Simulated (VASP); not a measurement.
A run of VASP 6.6.1 is set up as follows.

INCAR

```
SYSTEM = In2TeBr4
PREC     = Accurate       ! precision mode
ENCUT    = 500            ! plane-wave cutoff, eV
EDIFF    = 1E-6           ! SCF threshold, eV
ISMEAR   = 0              ! smearing method
SIGMA    = 0.15           ! smearing width, eV
LREAL    = .FALSE.        ! projectors in reciprocal space
LASPH    = .TRUE.         ! aspherical terms in the spheres
NELM     = 120            ! most SCF steps
ALGO     = Normal         ! electronic algorithm
ISIF     = 2              ! what is computed and relaxed
LWAVE    = .FALSE.        ! write WAVECAR
LCHARG   = .FALSE.        ! write CHGCAR
GGA      = PE             ! functional
NBANDS   = 39             ! bands
GGA_COMPAT= .FALSE.
```

File KPOINTS:

```
Automatic mesh
0
G
  3 3 2
  0 0 0
```

POSCAR

```
In2TeBr4
1.0
    5.3180617652     -0.0000000027      0.0000000000
   -2.6590308803      4.6055765888      0.0000000000
    0.0000000000      0.0000000000     11.7076837471
In Te Br
2 1 4
Direct
    0.0000000000      0.0000000000      0.7432990144
    0.0000000000      0.0000000000      0.2567009856
    0.0000000000      0.0000000000      0.5000000000
    0.3333333333      0.6666666667      0.2078498111
    0.3333333333      0.6666666667      0.7921501889
    0.6666666667      0.3333333333      0.7921501889
    0.6666666667      0.3333333333      0.2078498111
```

Potentials or basis: VASP PAW PBE potentials, release 64 (In_d, Te, Br).

Launch:

```console
$ cat potpaw_PBE.64/In_d/POTCAR potpaw_PBE.64/Te/POTCAR potpaw_PBE.64/Br/POTCAR > POTCAR
$ mpirun -np 1 vasp_std > vasp.out
```

Q: Predict the largest force.

A: 0.006 eV/Å.

Q: What does it give for the band gap on the k mesh?

A: 0.01 eV.

Q: Estimate the pressure.

A: 0.0 GPa.

Forces in eV/Å, atoms in the order of the input:
```
In   0.000  0.000 -0.006
In   0.000  0.000  0.006
Te   0.000  0.000  0.000
Br   0.000  0.000 -0.002
Br   0.000  0.000  0.002
Br   0.000  0.000  0.002
Br   0.000  0.000 -0.002
```

Caveat: the k points lie up to 0.45 Å⁻¹ apart; semilocal functionals underestimate gaps, and a narrow one can read as zero; spin-orbit coupling is left out, which moves the levels of the heavy elements; this functional lacks dispersion, which binds layers or chains, so the pressure and a relaxed spacing across them are unreliable. A k mesh can miss the band edges.

Timing: the PBE single point behind this (7 atoms in its input) took 81 s (wall time) on one MPI rank of Intel Xeon 8481C. The host was shared with other jobs, which can slow a run.
